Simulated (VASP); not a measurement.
# Ba in VASP: further runs

Ba is run at these levels: PBEsol; tasks: single point.

Everything below comes from runs of VASP 6.6.1. Logs are shortened: lines on timing, memory, paths and dates and some standing lists are left out, and cuts for length are marked.

### Step 1. The cell of the first run

Symmetry: P6/mmm, No. 191, hexagonal system. Conventional cell: a = 4.178 Å, b = 4.178 Å, c = 3.733 Å, α = 90.00°, β = 90.00°, γ = 120.00°. Ba (site symmetry 6/mmm) has 8 Ba at 3.73 to 4.18 Å within 4.9 Å.

This isn't the form of Ba at room conditions, which is bcc.

### Step 2. Single point, PBEsol (strained)

The input, INCAR:

```
ALGO     = Normal         # electronic algorithm
EDIFF    = 1E-6           # SCF threshold, eV
ENCUT    = 500            # plane-wave cutoff, eV
GGA      = PS             # functional
GGA_COMPAT= False        
ISIF     = 2              # what is computed and relaxed
ISMEAR   = 0              # smearing method
LASPH    = True           # aspherical terms in the spheres
LCHARG   = False          # write CHGCAR
LREAL    = False          # projectors in reciprocal space
LWAVE    = False          # write WAVECAR
NBANDS   = 11             # bands
NELM     = 120            # most SCF steps
PREC     = Accurate       # precision mode
SIGMA    = 0.1            # smearing width, eV
```

The input, KPOINTS:

```
k-points
0
Gamma
  12 12 12
```

The input, POSCAR:

```
Ba
1.0
    4.1778243249      0.0000000000      0.0000000000
   -2.0889121625      3.6181019979      0.0000000000
    0.0000000000      0.0000000000      3.7332788858
Ba
1
Direct
    0.0000000000      0.0000000000      0.0000000000
```

Potentials or basis: VASP PAW PBE potentials, release 64 (Ba_sv).

On the command line:

```bash
cat potpaw_PBE.64/Ba_sv/POTCAR > POTCAR
mpirun -np 1 vasp_std > vasp.out
```

OUTCAR:

```text
EDIFF = 1E-6
   ENCUT = 500
   GGA = PS
   ISIF = 2
   ISMEAR = 0
   LASPH = True
   LREAL = False
   NELM = 120
   PREC = Accurate

 ion  position               nearest neighbor table
   1  0.000  0.000  0.000-

  LATTYP: Found a hexagonal cell.
 ALAT       =     4.1778243249
 C/A-ratio  =     0.8935940326

  Lattice vectors:

 A1 = (   4.1778243249,   0.0000000000,   0.0000000000)
 A2 = (  -2.0889121625,   3.6181019979,   0.0000000000)
 A3 = (   0.0000000000,   0.0000000000,   3.7332788858)

Analysis of symmetry for initial positions (statically):
=====================================================================
 Subroutine PRICEL returns:
 Original cell was already a primitive cell.

 Routine SETGRP: Setting up the symmetry group for a
 hexagonal supercell.

 Subroutine GETGRP returns: Found 24 space group operations
 (whereof 24 operations were pure point group operations)
 out of a pool of 24 trial point group operations.

The static configuration has the point symmetry D_6h.

Analysis of symmetry for dynamics (positions and initial velocities):
=====================================================================
 Subroutine PRICEL returns:
 Original cell was already a primitive cell.

 Routine SETGRP: Setting up the symmetry group for a
 hexagonal supercell.

 Subroutine GETGRP returns: Found 24 space group operations
 (whereof 24 operations were pure point group operations)
 out of a pool of 24 trial point group operations.

The dynamic configuration has the point symmetry D_6h.

 Subroutine INISYM returns: Found 24 space group operations
 (whereof 24 operations are pure point group operations),
 and found     1 'primitive' translations

----------------------------------------------------------------------------------------

                                     Primitive cell

  volume of cell :      56.4315

  direct lattice vectors                    reciprocal lattice vectors
     4.177824325  0.000000000  0.000000000     0.239359035  0.138194003  0.000000000
    -2.088912162  3.618101998  0.000000000     0.000000000  0.276388007  0.000000000
     0.000000000  0.000000000  3.733278886     0.000000000  0.000000000  0.267861049

  length of vectors
     4.177824325  4.177824325  3.733278886     0.276388007  0.276388007  0.267861049

  position of ions in fractional coordinates (direct lattice)
     0.000000000  0.000000000  0.000000000

  ion indices of the primitive-cell ions
   primitive index   ion index
                 1           1

----------------------------------------------------------------------------------------

 KPOINTS: k-points

Automatic generation of k-mesh.
 Grid dimensions read from file:
 generate k-points for:   12   12   12

 Generating k-lattice:

  Cartesian coordinates                     Fractional coordinates (reciprocal lattice)
     0.019946586  0.011516167  0.000000000     0.083333333  0.000000000  0.000000000
     0.000000000  0.023032334  0.000000000     0.000000000  0.083333333  0.000000000
     0.000000000  0.000000000  0.022321754     0.000000000  0.000000000  0.083333333

  Length of vectors
     0.023032334  0.023032334  0.022321754

  Shift w.r.t. Gamma in fractional coordinates (k-lattice)
     0.000000000  0.000000000  0.000000000

 Subroutine IBZKPT returns following result:
 ===========================================

 Found    133 irreducible k-points:

 Following reciprocal coordinates:
            Coordinates               Weight
  0.000000  0.000000  0.000000      1.000000
  0.083333  0.000000  0.000000      6.000000
  0.166667  0.000000  0.000000      6.000000
  0.250000  0.000000  0.000000      6.000000
  0.333333  0.000000  0.000000      6.000000
  0.416667  0.000000  0.000000      6.000000
[... 16 lines left out ...]
  0.250000  0.000000  0.083333     12.000000
  0.333333  0.000000  0.083333     12.000000
 [... further k-points ...]
   k-points           NKPTS =    133   k-points in BZ     NKDIM =    133   number of bands    NBANDS=     11
   number of dos      NEDOS =    301   number of ions     NIONS =      1
   total plane-waves  NPLWV =  25200
   dimension x,y,z NGX =    30 NGY =   30 NGZ =   28
   dimension x,y,z NGXF=    60 NGYF=   60 NGZF=   56
   ions per type =               1
   NGX,Y,Z   is equivalent  to a cutoff of  11.94, 11.94, 12.47 a.u.
   NGXF,Y,Z  is equivalent  to a cutoff of  23.88, 23.88, 24.94 a.u.
 SYSTEM =  unknown system
   PREC   = accura    normal or accurate (medium, high low for compatibility)
   ISTART =      0    job   : 0-new  1-cont  2-samecut
   ICHARG =      2    charge: 1-file 2-atom 10-const
   ISPIN  =      1    spin polarized calculation?
   LNONCOLLINEAR =      F non collinear calculations
   LSORBIT =      F    spin-orbit coupling
   LASPH  =      T    aspherical Exc in radial PAW
   ENCUT  =  500.0 eV  36.75 Ry    6.06 a.u.   7.62  7.62  6.81*2*pi/ulx,y,z
   NELM   =    120;   NELMIN=  2; NELMDL= -5     # of ELM steps
[... 53 lines left out ...]
 cond. band min:       1.9622604556   @ k =   0.4167   0.0833   0.3333
 fundamental gap:      0.0120193164
 Fermi energy:         1.9586989508

 k-point     1 :       0.0000    0.0000    0.0000
  band No.  band energies     occupation
      1     -27.0254      2.00000
      2     -11.8617      2.00000
      3     -11.8617      2.00000
      4     -11.6771      2.00000
      5      -0.8302      2.00000
      6       1.9228      1.38801
      7       3.6786      0.00000
      8       3.6786      0.00000
      9       7.3992      0.00000
     10       7.3992      0.00000
     11       8.1732      0.00000

 k-point     2 :       0.0833    0.0000    0.0000
  band No.  band energies     occupation
      1     -27.0212      2.00000
      2     -11.9102      2.00000
      3     -11.8723      2.00000
      4     -11.6724      2.00000
      5      -0.6957      2.00000
      6       1.9785      0.77936
      7       3.4680      0.00000
      8       3.8117      0.00000
      9       7.1290      0.00000
     10       7.3635      0.00000
     11       8.5885      0.00000

 k-point     3 :       0.1667    0.0000    0.0000
  band No.  band energies     occupation
      1     -27.0098      2.00000
      2     -12.0392      2.00000
      3     -11.9009      2.00000
      4     -11.6597      2.00000
      5      -0.3261      2.00000
      6       2.1222      0.02078
      7       3.0441      0.00000
      8       4.2041      0.00000
      9       6.5816      0.00000
     10       7.2694      0.00000
     11       9.6169      0.00000

 k-point     4 :       0.2500    0.0000    0.0000
  band No.  band energies     occupation
      1     -26.9941      2.00000
      2     -12.2080      2.00000
      3     -11.9395      2.00000
      4     -11.6422      2.00000
      5       0.1758      2.00000
      6       2.2072      0.00044
      7       2.7988      0.00000
      8       4.8331      0.00000
      9       6.0395      0.00000
     10       7.1474      0.00000
     11       9.3483      0.00000

 k-point     5 :       0.3333    0.0000    0.0000
  band No.  band energies     occupation
      1     -26.9783      2.00000
      2     -12.3693      2.00000
      3     -11.9774      2.00000
      4     -11.6246      2.00000
      5       0.6322      2.00000
      6       2.1236      0.01967
      7       2.9507      0.00000
      8       5.6124      0.00000
      9       5.6554      0.00000
     10       7.0323      0.00000
     11       8.7201      0.00000
[... 211 lines left out ...]
 k-point    21 :       0.0833    0.0000    0.0833
  band No.  band energies     occupation
      1     -27.0139      2.00000
      2     -11.9025      2.00000
      3     -11.8646      2.00000
      4     -11.7572      2.00000
      5      -0.5778      2.00000
      6       2.1359      0.01221
      7       3.5098      0.00000
      8       3.8511      0.00000
      9       6.7732      0.00000
     10       7.0232      0.00000
     11       8.6518      0.00000

 k-point    22 :       0.1667    0.0000    0.0833
  band No.  band energies     occupation
      1     -27.0025      2.00000
      2     -12.0308      2.00000
      3     -11.8931      2.00000
      4     -11.7434      2.00000
      5      -0.2099      2.00000
      6       2.2790      0.00001
      7       3.0888      0.00000
      8       4.2405      0.00000
      9       6.2008      0.00000
     10       6.9158      0.00000
     11       9.6663      0.00000

 k-point    23 :       0.2500    0.0000    0.0833
  band No.  band energies     occupation
      1     -26.9869      2.00000
      2     -12.1986      2.00000
      3     -11.9315      2.00000
      4     -11.7247      2.00000
      5       0.2873      2.00000
      6       2.3377      0.00000
      7       2.8656      0.00000
      8       4.8608      0.00000
      9       5.6648      0.00000
     10       6.7816      0.00000
     11       9.8376      0.00000

 k-point    24 :       0.3333    0.0000    0.0833
  band No.  band energies     occupation
      1     -26.9711      2.00000
      2     -12.3589      2.00000
      3     -11.9693      2.00000
      4     -11.7059      2.00000
      5       0.7349      2.00000
      6       2.2319      0.00011
      7       3.0004      0.00000
      8       5.3317      0.00000
      9       5.6515      0.00000
     10       6.6734      0.00000
     11       9.1214      0.00000

 [... further k-points ...]
[... 5 lines left out ...]
  --------------------------------------------------------------------------------------
  -------------------------------------------------------------------------------------
  Total       -0.1142504     -0.1142504      0.4021682      0.0000000      0.0000000      0.0000000
  in kB       -3.2437466     -3.2437466     11.4181800      0.0000000      0.0000000      0.0000000
  external PRESSURE =       1.6435623 kB  Pullay stress =       0.0000000 kB

 VOLUME and BASIS-vectors are now :
 -----------------------------------------------------------------------------
  energy-cutoff  :      500.00
  volume of cell :       56.43
      direct lattice vectors                 reciprocal lattice vectors
     4.177824325  0.000000000  0.000000000     0.239359035  0.138194003  0.000000000
    -2.088912162  3.618101998  0.000000000     0.000000000  0.276388007  0.000000000
     0.000000000  0.000000000  3.733278886     0.000000000  0.000000000  0.267861049

 POSITION                                       TOTAL-FORCE (eV/Angst)
 -----------------------------------------------------------------------------------
      0.00000      0.00000      0.00000         0.000000      0.000000      0.000000
 -----------------------------------------------------------------------------------
    total drift:                                0.000000      0.000000     -0.000000

  FREE ENERGIE OF THE ION-ELECTRON SYSTEM (eV)
  ---------------------------------------------------
  free  energy   TOTEN  =        -1.9710500942 eV

  energy  without entropy=       -1.9656763894  energy(sigma->0) =       -1.96836324
```

Run time: 52 s. Hardware: 1 thread of Intel Xeon 8481C, shared host; peak memory 0.22 GiB.

What came out:

```
Free energy            : -1.9711 eV
Pressure               : 0.2 GPa
Band gap on the k mesh : zero (bands 5 and 6 overlap by 0.73 eV)
```

Caveat: the cell differs from its parent crystal (strained); the PAW data sets were made with another functional, which shifts forces and pressure a little; spin-orbit coupling is left out, which moves the levels of the heavy elements.

### Step 3. Single point, PBEsol (strained)

The input, INCAR:

```
PREC = Accurate ; ENCUT = 500
EDIFF = 1E-6 ; ISMEAR = 0
SIGMA = 0.1 ; LREAL = F
LASPH = T ; NELM = 120
ALGO = Normal ; ISIF = 2
LWAVE = F ; LCHARG = F
GGA = PS ; NBANDS = 11
GGA_COMPAT = F
```

The input, KPOINTS:

```
Automatic mesh
0
Gamma
  12 12 10
```

The input, POSCAR:

```
Ba
1.0
    4.0343769371      0.0000000000      0.0000000000
   -2.0171884686      3.4938729160      0.0000000000
    0.0000000000      0.0000000000      4.0139880218
Ba
1
Direct
    0.0000000000      0.0000000000      0.0000000000
```

Potentials or basis: VASP PAW PBE potentials, release 64 (Ba_sv).

On the command line:

```bash
cat potpaw_PBE.64/Ba_sv/POTCAR > POTCAR
mpirun -np 1 vasp_std > vasp.out
```

Wall time 48 s (1 thread of Intel Xeon (Emerald Rapids), shared host); peak memory 0.21 GiB.

The run converged. Its results:

```yaml
Free_energy: -1.9577 eV
Pressure: 0.2 GPa
Band_gap_on_the_k_mesh: zero (bands 5 and 6 overlap by 1.06 eV)
```

Stress tensor (GPa, compression positive):
```
 0.95  0.00  0.00
 0.00  0.95  0.00
 0.00  0.00 -1.41
```

Levels at points of the mesh, in eV from the Fermi level:
```
           k point  band 2  band 3  band 4  band 5  band 6  band 7  band 8  band 9
(0.00, 0.00, 0.00)  -13.77  -13.63  -13.63   -2.73    0.03    1.92    1.92    5.29
(0.50, 0.00, 0.00)  -14.51  -13.84  -13.65   -1.00    0.65    1.53    2.47    4.65
(0.00, 0.00, 0.50)  -14.41  -13.58  -13.58   -1.02    0.70    2.36    2.36    3.43
(0.50, 0.00, 0.50)  -14.42  -14.24  -13.77   -0.93   -0.10    2.42    3.61    4.33
```

Caveat: the cell differs from its parent crystal (strained); the PAW data sets were made with another functional, which shifts forces and pressure a little; spin-orbit coupling is left out, which moves the levels of the heavy elements.

### Step 4. Single point, PBEsol (strained)

The input, INCAR:

```
SYSTEM = Ba
PREC = Accurate
ENCUT = 500
EDIFF = 1E-6
ISMEAR = 0
SIGMA = 0.1
LREAL = .False.
LASPH = .True.
NELM = 120
ALGO = Normal
ISIF = 2
LWAVE = .False.
LCHARG = .True.
GGA = PS
LELF = .True.
LVHAR = .True.
NBANDS = 11
GGA_COMPAT = .False.
```

The input, KPOINTS:

```
regular mesh
0
Gamma
  9 9 10
  0 0 0
```

The input, POSCAR:

```
Ba
1.0
    4.4159116333      0.0000000000      0.0000000000
   -2.2079558167      3.8242916553      0.0000000000
    0.0000000000      0.0000000000      3.6558715707
Ba
1
Direct
    0.0000000000      0.0000000000      0.0000000000
```

On the command line:

```bash
cat potpaw_PBE.64/Ba_sv/POTCAR > POTCAR
mpirun -np 1 vasp_std > vasp.out
```

Wall time 25 s (1 thread of Intel Xeon (Emerald Rapids), shared host); peak memory 0.2 GiB.

The run converged. Its results:

| Item | Value |
| --- | --- |
| Free energy | -1.9114 eV |
| Pressure | -0.5 GPa |
| Band gap on the k mesh | zero (bands 5 and 6 overlap by 0.56 eV) |

Stress tensor (GPa, compression positive):
```
-1.92  0.00  0.00
 0.00 -1.92  0.00
 0.00  0.00  2.31
```

Levels at points of the mesh, in eV from the Fermi level:
```csv
k point,band 2,band 3,band 4,band 5,band 6,band 7,band 8,band 9
"(0.00, 0.00, 0.00)",-14.07,-14.07,-13.69,-2.73,-0.05,1.53,1.53,5.22
"(0.00, 0.00, 0.50)",-14.97,-13.93,-13.93,-0.48,1.04,2.00,2.00,2.42
```

Caveat: the cell differs from its parent crystal (strained); the PAW data sets were made with another functional, which shifts forces and pressure a little; spin-orbit coupling is left out, which moves the levels of the heavy elements.

### Step 5. Single point, PBEsol (the cell strained at random)

The input, INCAR:

```
ALGO     = Normal         # electronic algorithm
EDIFF    = 1E-6           # SCF threshold, eV
ENCUT    = 500            # plane-wave cutoff, eV
GGA      = PS             # functional
GGA_COMPAT= False        
ISIF     = 2              # what is computed and relaxed
ISMEAR   = 0              # smearing method
LASPH    = True           # aspherical terms in the spheres
LCHARG   = False          # write CHGCAR
LREAL    = False          # projectors in reciprocal space
LWAVE    = False          # write WAVECAR
NBANDS   = 11             # bands
NELM     = 120            # most SCF steps
PREC     = Accurate       # precision mode
SIGMA    = 0.1            # smearing width, eV
```

The input, KPOINTS:

```
k-points
0
Gamma
  10 10 10
```

The input, POSCAR:

```
Ba
1.0
    4.1772638151      0.0431161370      0.0215580685
   -2.0512922376      3.6132721015      0.0088616321
    0.0195670665      0.0205845540      3.8291575117
Ba
1
Direct
    0.0000000000      0.0000000000      0.0000000000
```

On the command line:

```bash
cat potpaw_PBE.64/Ba_sv/POTCAR > POTCAR
mpirun -np 1 vasp_std > vasp.out
```

Run time: 3.1 min. Hardware: 1 thread of Intel Xeon 8481C, shared host; peak memory 0.4 GiB.

The run converged. Its results:

- Free energy: -1.9781 eV
- Pressure: -0.1 GPa
- Band gap on the k mesh: zero (bands 5 and 6 overlap by 0.59 eV)

Stress tensor (GPa, compression positive):
```
-0.27 -0.18  0.03
-0.18 -0.35  0.04
 0.03  0.04  0.29
```

Levels at points of the mesh, in eV from the Fermi level:
| k point | band 2 | band 3 | band 4 | band 5 | band 6 | band 7 | band 8 | band 9 |
| --- | --- | --- | --- | --- | --- | --- | --- | --- |
| (0.00, 0.00, 0.00) | -13.85 | -13.83 | -13.74 | -2.77 | 0.01 | 1.62 | 1.87 | 5.21 |
| (0.50, 0.00, 0.00) | -14.48 | -13.97 | -13.67 | -1.03 | 0.37 | 1.16 | 3.05 | 4.80 |
| (0.00, 0.50, 0.00) | -14.48 | -13.98 | -13.67 | -1.03 | 0.38 | 1.19 | 3.04 | 4.76 |
| (0.50, 0.50, 0.00) | -14.50 | -14.01 | -13.67 | -1.02 | 0.40 | 1.27 | 3.03 | 4.69 |
| (0.00, 0.00, 0.50) | -14.66 | -13.76 | -13.74 | -0.82 | 0.85 | 2.25 | 2.49 | 2.73 |
| (0.50, 0.00, 0.50) | -14.54 | -14.34 | -13.87 | -0.98 | 0.17 | 1.98 | 3.57 | 4.00 |
| (0.00, 0.50, 0.50) | -14.54 | -14.34 | -13.88 | -0.98 | 0.17 | 1.93 | 3.59 | 4.04 |
| (0.50, 0.50, 0.50) | -14.53 | -14.36 | -13.91 | -0.97 | 0.17 | 1.82 | 3.62 | 4.14 |

Caveat: the cell differs from its parent crystal (the cell strained at random); the PAW data sets were made with another functional, which shifts forces and pressure a little; spin-orbit coupling is left out, which moves the levels of the heavy elements.

### Step 6. Overview

| cell | k mesh | gap on the mesh (eV) | pressure (GPa) |
| --- | --- | --- | --- |
| a = 4.178, b = 4.178, c = 3.733 Å, angles 90.0, 90.0, 120.0°, 1 atom | 12 × 12 × 12 | none | 0.2 |
| a = 4.034, b = 4.034, c = 4.014 Å, angles 90.0, 90.0, 120.0°, 1 atom | 12 × 12 × 10 | none | 0.2 |
| a = 4.416, b = 4.416, c = 3.656 Å, angles 90.0, 90.0, 120.0°, 1 atom | 9 × 9 × 10 | none | -0.5 |
| a = 4.178, b = 4.155, c = 3.829 Å, angles 89.8, 89.4, 119.0°, 1 atom | 10 × 10 × 10 | none | -0.1 |

Alike in all rows: task single point; level PBEsol; potentials or basis VASP PAW PBE potentials, release 64 (Ba_sv); no spin polarisation; cutoff (eV) 500; smearing gaussian 0.1 eV.

Caveats: the PAW data sets were made with another functional, which shifts forces and pressure a little; spin-orbit coupling is left out, which moves the levels of the heavy elements.

Absolute energies hang on the potentials; compare differences alone.

The gap in the log of VASP goes by the Fermi energy; the results here count the filled bands.